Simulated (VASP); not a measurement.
# MnCuC4N4: single point with PBE

MnCuC4N4:

```
Mn Cu C N
1.0
     5.90860    0.00000    0.00000
     0.00000    5.90860    0.00000
     0.00000    0.00000    5.90860
Mn Cu C N
1 1 4 4
Direct
  0.50000 0.50000 0.50000
  0.00000 0.00000 0.00000
  0.18732 0.18732 0.18732
  0.18732 0.81268 0.81268
  0.81268 0.18732 0.81268
  0.81268 0.81268 0.18732
  0.30164 0.30164 0.30164
  0.30164 0.69836 0.69836
  0.69836 0.30164 0.69836
  0.69836 0.69836 0.30164
```

```json
{"Program": "VASP 6.6.1", "Task": "single point", "Functional": "PBE", "Potentials or basis": "VASP PAW PBE potentials, release 64 (Mn_pv, Cu, C, N)", "Cutoff": "520 eV", "k mesh": "4 × 4 × 4", "Occupations": "gaussian, width 0.1 eV", "Spin": "collinear spin, ferromagnetic start", "Starting moments": "[4.0, 1.0, 0.0, 0.0, 0.0, 0.0, 0.0, 0.0, 0.0, 0.0] μB"}
```

```json
{"Pressure": "0.2 GPa", "Largest force": "1.305 eV/Å", "Band gap on the k mesh": "zero (filled and empty bands overlap)", "Net moment": "4.00 μB per cell", "Site moments": "Mn +4.05; Cu -0.30; C +0.02; N -0.03 μB", "Valence electrons inside the program's atomic spheres": "Mn 11.34; Cu 10.18; C 2.56; N 3.90"}
```

Forces on the atoms (eV/Å):
```
Mn   0.000  0.000  0.000
Cu   0.000  0.000  0.000
C   -0.290 -0.290 -0.290
C   -0.290  0.290  0.290
C    0.290 -0.290  0.290
C    0.290  0.290 -0.290
N    0.754  0.754  0.754
N    0.754 -0.754 -0.754
N   -0.754  0.754 -0.754
N   -0.754 -0.754  0.754
```

Levels at points of the mesh, in eV from the Fermi level:
Spin up:
| k point | band 29 | band 30 | band 31 | band 32 | band 33 | band 34 | band 35 | band 36 |
| --- | --- | --- | --- | --- | --- | --- | --- | --- |
| (0.00, 0.00, 0.00) | -0.63 | -0.63 | -0.40 | -0.40 | -0.40 | 4.84 | 4.84 | 4.84 |
| (0.50, 0.00, 0.00) | -0.95 | -0.49 | -0.23 | 0.10 | 0.10 | 4.87 | 4.87 | 5.15 |
| (0.50, 0.50, 0.00) | -0.91 | -0.52 | -0.26 | 0.08 | 0.08 | 5.13 | 5.14 | 5.21 |
| (0.50, 0.50, 0.50) | -0.60 | -0.60 | -0.37 | -0.37 | -0.37 | 5.23 | 5.23 | 5.23 |
Spin down:
| k point | band 26 | band 27 | band 28 | band 29 | band 30 | band 31 |
| --- | --- | --- | --- | --- | --- | --- |
| (0.00, 0.00, 0.00) | -0.63 | -0.63 | -0.63 | 2.04 | 2.04 | 2.43 |
| (0.50, 0.00, 0.00) | -0.68 | -0.58 | -0.58 | 2.05 | 2.10 | 2.60 |
| (0.50, 0.50, 0.00) | -0.68 | -0.55 | -0.55 | 2.07 | 2.09 | 2.59 |
| (0.50, 0.50, 0.50) | -0.61 | -0.61 | -0.61 | 2.06 | 2.06 | 2.58 |

Wall time 6.5 min on 1 thread of Intel Xeon 8481C (shared host), peak memory 0.49 GiB.

Caveat: forces of over 1 eV/Å act on the atoms, so gaps and moduli don't describe the material at rest. With open d or f shells a metallic result of PBE can be an artefact of self-interaction; +U or a hybrid may open a gap.
